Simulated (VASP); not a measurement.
A run of VASP 6.6.1:

File INCAR:

```
PREC = Accurate
ENCUT = 500
EDIFF = 1E-6
ISMEAR = 1
SIGMA = 0.1
LREAL = F
LASPH = T
NELM = 120
ALGO = Normal
ISIF = 2
LWAVE = F
LCHARG = T
GGA = PE
LELF = T
LVHAR = T
NBANDS = 16
GGA_COMPAT = F
```

KPOINTS

```
regular mesh
0
Gamma
  13 13 10
```

The input POSCAR:

```
ZrB2
1.0
    3.1700000000      0.0000000000      0.0000000000
   -1.5850000000      2.7453010000      0.0000000000
    0.0000000000      0.0000000000      3.5683300000
Zr B
1 2
Direct
    0.0000000000      0.0000000000      0.0000000000
    0.3333333333      0.6666666667      0.5000000000
    0.6666666667      0.3333333333      0.5000000000
```

Potentials or basis: VASP PAW PBE potentials, release 64 (Zr_sv, B).

The run is started by

```bash
$ cat potpaw_PBE.64/Zr_sv/POTCAR potpaw_PBE.64/B/POTCAR > POTCAR
$ mpirun -np 1 vasp_std > vasp.out
```

Hardware: 1 thread of Intel Xeon 8481C (shared host).

Question: Estimate the wall time of this run.

Answer: It took 37 s on 1 thread of Intel Xeon 8481C, on a shared host, peak memory 0.18 GiB. Counts: scf iterations 13, k points 126.
